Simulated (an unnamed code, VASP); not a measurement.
Two plane-wave programs on AlNi

File INCAR:

```
ALGO     = Fast           # electronic algorithm
EDIFF    = 1E-6           # SCF threshold, eV
ENCUT    = 520            # plane-wave cutoff, eV
GGA      = PS             # functional
ISIF     = 2              # what is computed and relaxed
ISMEAR   = 0              # smearing method
LASPH    = T              # aspherical terms in the spheres
LCHARG   = T              # write CHGCAR
LELF     = T              # ELF
LREAL    = F              # projectors in reciprocal space
LVHAR    = T            
LWAVE    = F              # write WAVECAR
NBANDS   = 14             # bands
NELM     = 80             # most SCF steps
PREC     = Accurate       # precision mode
SIGMA    = 0.15           # smearing width, eV
```

File KPOINTS:

```
k-points
0
Gamma
  16 16 16
```

Contents of POSCAR:

```
AlNi
1.0
    2.0211996424     -2.0211459319      0.0000000000
    2.0211996424      2.0211459319      0.0000000000
    0.0000000000      0.0000000000      2.9454000000
Al Ni
1 1
Direct
    0.0000000000      0.0000000000      0.0000000000
    0.5000000000      0.5000000000      0.5000000000
```

Input for the unnamed code:

```yaml
crystal:
  lattice:
    - [2.0211996424, -2.0211459319, 0.0]
    - [2.0211996424, 2.0211459319, 0.0]
    - [0.0, 0.0, 2.9454]
  atoms:
    - { symbol: Al, position: [0.0, 0.0, 0.0] }
    - { symbol: Ni, position: [0.5, 0.5, 0.5] }
basis:
  ecutwfc: 520.0
kpoints:
  mp_grid: { grid: [16, 16, 16] }
hamiltonian:
  xc: pbesol
  pseudopotentials: { kind: paw, paw: { folder: soft_1 } }
scf:
  occupations: { method: gaussian, width: 0.15 }
output:
  forces: true
  stress: true
  eigenvalues: true
```

Alike in both runs: task single point; functional PBEsol; k mesh 16 × 16 × 16; occupations gaussian, width 0.15 eV; no spin polarisation.

```csv
,VASP,unnamed code
version,VASP 6.6.1,unnamed code
potentials or method,"VASP PAW PBE potentials, release 64 (Al, Ni)","scalar-relativistic, plane waves, PAW"
plane-wave cutoff (eV),520,520
valence electrons in the cell,13,21
```

```csv
,VASP,unnamed code,unnamed code less VASP
gap on the k mesh at the Fermi level (eV),none,none,-
pressure (GPa),-4.2,-4.2,+0.01
"traceless stress, the component that is largest in VASP (GPa)",-1.41,-1.37,+0.043
```

VASP's potentials were made for PBE, not for PBEsol, and the unnamed code warns of the same on its side. A gap of «none» marks a metal or a gap that the smearing closes. VASP's potentials hold 13 valence electrons a cell and the unnamed code's 21, so a difference there can come from the potentials and not from the codes. The unnamed code's warnings: near symmetry operations not taken.

Cost of the runs:

- unnamed code: 16 s of wall time on 2 threads of an Arm Neoverse N1, started by `dft run input.yaml --threads 2 --pin off --max-ram 4096MiB --backend cpu --events-out ev --progress --plain --runs-dir out`.

Each time is that of a single run on a shared host, so it is rough. A time includes anything else that the run computed. The unnamed code was a development build.
